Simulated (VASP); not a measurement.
# Ba (I4/mmm) in VASP: single point with LDA

Aim: the single point of Ba with LDA.

Program: VASP 6.6.1. These are calculated values, not measurements. Logs are shortened: lines on timing, memory, paths and dates and some standing lists are left out, and cuts for length are marked.

## (1) The cell of the first run

It takes space group I4/mmm (No. 139, tetragonal). Conventional cell: a = 4.506 Å, b = 4.506 Å, c = 10.134 Å, α = 90.00°, β = 90.00°, γ = 90.00°.

## (2) Single point, LDA

Contents of INCAR:

```
SYSTEM = Ba
PREC = Accurate ; ENCUT = 500
EDIFF = 1E-6 ; ISMEAR = -1
SIGMA = 0.15 ; LREAL = .False.
LASPH = .True. ; NELM = 120
ALGO = Normal ; ISIF = 2
LWAVE = .False. ; LCHARG = .False.
NBANDS = 11 ; GGA_COMPAT = .False.
```

Contents of KPOINTS:

```
Automatic mesh
0
Gamma
  7 7 7
  0 0 0
```

Contents of POSCAR:

```
Ba
1.0
   -2.2528420000      2.2528420000      5.0671190000
    2.2528420000     -2.2528420000      5.0671190000
    2.2528420000      2.2528420000     -5.0671190000
Ba
1
Direct
    0.0000000000      0.0000000000      0.0000000000
```

Potentials or basis: VASP PAW LDA potentials, release 64 (Ba_sv).

On the command line:

```console
cat potpaw_LDA.64/Ba_sv/POTCAR > POTCAR
mpirun -np 1 vasp_std > vasp.out
```

OUTCAR:

```text
SYSTEM = Ba
   PREC = Accurate
   ENCUT = 500
   EDIFF = 1E-6
   ISMEAR = -1
   LREAL = .False.
   LASPH = .True.
   NELM = 120
   ISIF = 2

 ion  position               nearest neighbor table
   1  0.000  0.000  0.000-

  LATTYP: Found a body centered tetragonal cell.
 ALAT       =     4.5056840000
 C/A-ratio  =     2.2492118844

  Lattice vectors:

 A1 = (  -2.2528420000,   2.2528420000,   5.0671190000)
 A2 = (   2.2528420000,  -2.2528420000,   5.0671190000)
 A3 = (   2.2528420000,   2.2528420000,  -5.0671190000)

Analysis of symmetry for initial positions (statically):
=====================================================================
 Subroutine PRICEL returns:
 Original cell was already a primitive cell.

 Routine SETGRP: Setting up the symmetry group for a
 body centered tetragonal supercell.

 Subroutine GETGRP returns: Found 16 space group operations
 (whereof 16 operations were pure point group operations)
 out of a pool of 16 trial point group operations.

The static configuration has the point symmetry D_4h.

Analysis of symmetry for dynamics (positions and initial velocities):
=====================================================================
 Subroutine PRICEL returns:
 Original cell was already a primitive cell.

 Routine SETGRP: Setting up the symmetry group for a
 body centered tetragonal supercell.

 Subroutine GETGRP returns: Found 16 space group operations
 (whereof 16 operations were pure point group operations)
 out of a pool of 16 trial point group operations.

The dynamic configuration has the point symmetry D_4h.

 Subroutine INISYM returns: Found 16 space group operations
 (whereof 16 operations are pure point group operations),
 and found     1 'primitive' translations

----------------------------------------------------------------------------------------

                                     Primitive cell

  volume of cell :     102.8685

  direct lattice vectors                    reciprocal lattice vectors
    -2.252842000  2.252842000  5.067119000     0.000000000  0.221941885  0.098675401
     2.252842000 -2.252842000  5.067119000     0.221941885  0.000000000  0.098675401
     2.252842000  2.252842000 -5.067119000     0.221941885  0.221941885  0.000000000

  length of vectors
     5.985506588  5.985506588  5.985506588     0.242888936  0.242888936  0.313873224

  position of ions in fractional coordinates (direct lattice)
     0.000000000  0.000000000  0.000000000

  ion indices of the primitive-cell ions
   primitive index   ion index
                 1           1

----------------------------------------------------------------------------------------

 KPOINTS: Automatic mesh

Automatic generation of k-mesh.
 Grid dimensions read from file:
 generate k-points for:    7    7    7

 Generating k-lattice:

  Cartesian coordinates                     Fractional coordinates (reciprocal lattice)
     0.000000000  0.031705984  0.014096486     0.142857143 -0.000000000  0.000000000
     0.031705984  0.000000000  0.014096486    -0.000000000  0.142857143  0.000000000
     0.031705984  0.031705984  0.000000000     0.000000000  0.000000000  0.142857143

  Length of vectors
     0.034698419  0.034698419  0.044839032

  Shift w.r.t. Gamma in fractional coordinates (k-lattice)
     0.000000000  0.000000000  0.000000000

 Subroutine IBZKPT returns following result:
 ===========================================

 Found     40 irreducible k-points:

 Following reciprocal coordinates:
            Coordinates               Weight
  0.000000  0.000000  0.000000      1.000000
  0.142857  0.000000  0.000000      8.000000
  0.285714 -0.000000  0.000000      8.000000
  0.428571 -0.000000  0.000000      8.000000
  0.142857  0.142857  0.000000      8.000000
  0.285714  0.142857  0.000000     16.000000
[... 16 lines left out ...]
 -0.142857  0.285714  0.142857      8.000000
 -0.428571  0.428571  0.142857      8.000000
 [... further k-points ...]
   k-points           NKPTS =     40   k-points in BZ     NKDIM =     40   number of bands    NBANDS=     11
   number of dos      NEDOS =    301   number of ions     NIONS =      1
   total plane-waves  NPLWV = 110592
   dimension x,y,z NGX =    48 NGY =   48 NGZ =   48
   dimension x,y,z NGXF=    96 NGYF=   96 NGZF=   96
   ions per type =               1
   NGX,Y,Z   is equivalent  to a cutoff of  13.33, 13.33, 13.33 a.u.
   NGXF,Y,Z  is equivalent  to a cutoff of  26.66, 26.66, 26.66 a.u.
 SYSTEM =  Ba
   PREC   = accura    normal or accurate (medium, high low for compatibility)
   ISTART =      0    job   : 0-new  1-cont  2-samecut
   ICHARG =      2    charge: 1-file 2-atom 10-const
   ISPIN  =      1    spin polarized calculation?
   LNONCOLLINEAR =      F non collinear calculations
   LSORBIT =      F    spin-orbit coupling
   LASPH  =      T    aspherical Exc in radial PAW
   ENCUT  =  500.0 eV  36.75 Ry    6.06 a.u.  10.91 10.91 10.91*2*pi/ulx,y,z
   NELM   =    120;   NELMIN=  2; NELMDL= -5     # of ELM steps
   EDIFF  = 0.1E-05   stopping-criterion for ELM
   LREAL  =      F    real-space projection
   EDIFFG = 0.1E-04   stopping-criterion for IOM
   NSW    =      0    number of steps for IOM
   IBRION =     -1    ionic relax: 0-MD 1-quasi-New 2-CG
   NFREE  =      0    steps in history (QN), initial steepest desc. (CG)
   ISIF   =      2    stress and relaxation
   ISYM   =      2    0-nonsym 1-usesym 2-fastsym
   POTIM  = 0.5000    time-step for ionic-motion
   TEBEG  =    0.0;   TEEND  =   0.0 temperature during run
   PSTRESS=    0.0 pullay stress
   NELECT =      10.0000    total number of electrons
   NUPDOWN=      -1.0000    fix difference up-down
   EMIN   =  10.00;   EMAX   =-10.00  energy-range for DOS
   EFERMI =   0.00;   METHOD = LEGACY
   ISMEAR =    -1;   SIGMA  =   0.15  broadening in eV -4-tet -1-fermi 0-gaus
   EFERMI_NEDOS =   21; number of points for ismear=-14 and -15
   IALGO  =     38    algorithm
   IMIX   =      4    mixing-type and parameters
     AMIX     =   0.40;   BMIX     =  1.00
     AMIX_MAG =   1.60;   BMIX_MAG =  1.00
  volume/ion in A,a.u.               =     102.87       694.19
  Fermi-wavevector in a.u.,A,eV,Ry     =   0.752744  1.422480  7.709381  0.566624
  Thomas-Fermi vector in A             =   1.850025
   LORBIT       =      0    0 simple, 1 ext, 2 COOP (PROOUT), +10 PAW based schemes
   GGA     = CA    functional components
   LHFCALC =     F    Hartree Fock is set to
   AEXX    =    0.0000 exact exchange contribution
   IVDW    =     0    specifies the selected vdW correction
   LEPSILON=     F    determine dielectric tensor
   LRPA    =     F    only Hartree local field effects (RPA)
 non-spin polarized calculation
  energy-cutoff  :      500.00
  volume of cell :      102.87
 maximum number of plane-waves:      2632
 NGX is ok and might be reduce to    48
   NGX = 21   NGY = 21   NGZ = 21

 number of electron      10.0000000 magnetization

 Free energy of the ion-electron system (eV)
  ---------------------------------------------------
  ext. energy  EPLUGINS =         0.00000000
  ---------------------------------------------------
  free energy    TOTEN  =        -1.61603507 eV

  energy without entropy =       -1.44435503  energy(sigma->0) =       -1.53019505

 E-fermi :   0.0634     XC(G=0):  -6.1247

 val. band max:        0.0564954464   @ k =  -0.4286   0.4286   0.4286
 cond. band min:       0.0919026202   @ k =  -0.4286   0.4286   0.2857
 fundamental gap:      0.0354071738
 Fermi energy:         0.0633588188

 k-point     1 :       0.0000    0.0000    0.0000
  band No.  band energies     occupation
      1     -29.6021      2.00000
      2     -14.7631      2.00000
      3     -14.6146      2.00000
      4     -14.6146      2.00000
      5      -2.2062      2.00000
      6       0.4007      0.19089
      7       0.6820      0.03183
      8       2.2805      0.00000
      9       2.2805      0.00000
     10       3.3069      0.00000
     11       4.1755      0.00000

 k-point     2 :       0.1429    0.0000    0.0000
  band No.  band energies     occupation
      1     -29.5999      2.00000
      2     -14.7613      2.00000
      3     -14.6562      2.00000
      4     -14.6114      2.00000
      5      -1.9662      2.00000
      6       0.5152      0.09372
      7       0.8058      0.01407
      8       1.8130      0.00002
      9       2.3614      0.00000
     10       2.9917      0.00000
     11       4.4780      0.00000

 k-point     3 :       0.2857   -0.0000    0.0000
  band No.  band energies     occupation
      1     -29.5950      2.00000
      2     -14.7584      2.00000
      3     -14.7463      2.00000
      4     -14.6043      2.00000
      5      -1.3353      1.99982
      6       0.6174      0.04857
      7       0.8460      0.01078
      8       1.7114      0.00003
      9       2.3974      0.00000
     10       2.6234      0.00000
     11       4.0883      0.00000

 k-point     4 :       0.4286   -0.0000    0.0000
  band No.  band energies     occupation
      1     -29.5910      2.00000
      2     -14.8194      2.00000
      3     -14.7532      2.00000
      4     -14.5985      2.00000
      5      -0.6349      1.98116
      6       0.4690      0.12544
      7       0.7269      0.02369
      8       2.0870      0.00000
      9       2.1282      0.00000
     10       2.7853      0.00000
     11       3.5363      0.00000

 k-point     5 :       0.1429    0.1429    0.0000
  band No.  band energies     occupation
      1     -29.5977      2.00000
      2     -14.7609      2.00000
      3     -14.6546      2.00000
      4     -14.6512      2.00000
      5      -1.6618      1.99998
      6       0.6648      0.03563
      7       0.7723      0.01757
      8       1.9192      0.00001
      9       2.0711      0.00000
     10       2.6303      0.00000
     11       4.5340      0.00000
[... 211 lines left out ...]
 k-point    21 :       0.4286    0.2857    0.1429
  band No.  band energies     occupation
      1     -29.5803      2.00000
      2     -14.7972      2.00000
      3     -14.7932      2.00000
      4     -14.7341      2.00000
      5      -0.1615      1.63480
      6       0.6949      0.02925
      7       1.0207      0.00338
      8       1.8846      0.00001
      9       2.4224      0.00000
     10       2.9435      0.00000
     11       4.1789      0.00000

 k-point    22 :      -0.2857    0.2857    0.1429
  band No.  band energies     occupation
      1     -29.5889      2.00000
      2     -14.8141      2.00000
      3     -14.7480      2.00000
      4     -14.6383      2.00000
      5      -0.5265      1.96155
      6       0.4927      0.10809
      7       0.8370      0.01144
      8       1.6446      0.00005
      9       2.2600      0.00000
     10       2.5309      0.00000
     11       4.3619      0.00000

 k-point    23 :      -0.1429    0.2857    0.1429
  band No.  band energies     occupation
      1     -29.5911      2.00000
      2     -14.8188      2.00000
      3     -14.7518      2.00000
      4     -14.5983      2.00000
      5      -0.7198      1.98925
      6       0.4383      0.15176
      7       0.7137      0.02585
      8       2.1043      0.00000
      9       2.1305      0.00000
     10       2.7121      0.00000
     11       3.9805      0.00000

 k-point    24 :      -0.4286    0.4286    0.1429
  band No.  band energies     occupation
      1     -29.5841      2.00000
      2     -14.8039      2.00000
      3     -14.7433      2.00000
      4     -14.7267      2.00000
      5       0.1358      0.76303
      6       0.3336      0.28329
      7       1.0959      0.00205
      8       1.9248      0.00001
      9       2.0111      0.00000
     10       2.5723      0.00000
     11       3.8876      0.00000

 [... further k-points ...]

------------------------ aborting loop because EDIFF is reached ----------------------------------------

  FORCE on cell =-STRESS in cart. coord.  units (eV):
  Direction    XX          YY          ZZ          XY          YZ          ZX
  --------------------------------------------------------------------------------------
  -------------------------------------------------------------------------------------
  Total       -0.9511551     -0.9511551     -1.6582040      0.0000000     -0.0000000      0.0000000
  in kB      -14.8142388    -14.8142388    -25.8265252      0.0000000     -0.0000000      0.0000000
  external PRESSURE =     -18.4850010 kB  Pullay stress =       0.0000000 kB

 VOLUME and BASIS-vectors are now :
 -----------------------------------------------------------------------------
  energy-cutoff  :      500.00
  volume of cell :      102.87
      direct lattice vectors                 reciprocal lattice vectors
    -2.252842000  2.252842000  5.067119000     0.000000000  0.221941885  0.098675401
     2.252842000 -2.252842000  5.067119000     0.221941885  0.000000000  0.098675401
     2.252842000  2.252842000 -5.067119000     0.221941885  0.221941885  0.000000000

 POSITION                                       TOTAL-FORCE (eV/Angst)
 -----------------------------------------------------------------------------------
      0.00000      0.00000      0.00000         0.000000      0.000000      0.000000
 -----------------------------------------------------------------------------------
    total drift:                               -0.000000      0.000000      0.000000

  FREE ENERGIE OF THE ION-ELECTRON SYSTEM (eV)
  ---------------------------------------------------
  free  energy   TOTEN  =        -1.6160350723 eV

  energy  without entropy=       -1.4443550346  energy(sigma->0) =       -1.53019505
```

Run time: 43 s. Hardware: 1 thread of Intel Xeon Platinum 8259CL at 2.50GHz (Skylake/Cascade Lake), shared host; peak memory 0.26 GiB.

What came out:

* Free energy: -1.6160 eV
* Pressure: -1.8 GPa
* Band gap on the k mesh: zero (bands 5 and 6 overlap by 0.08 eV)

Stress tensor (GPa, compression positive):
```
-1.48  0.00  0.00
 0.00 -1.48  0.00
 0.00  0.00 -2.58
```

Caveat: spin-orbit coupling is left out, which moves the levels of the heavy elements.

The gap in the log of VASP goes by the Fermi energy; the results here count the filled bands.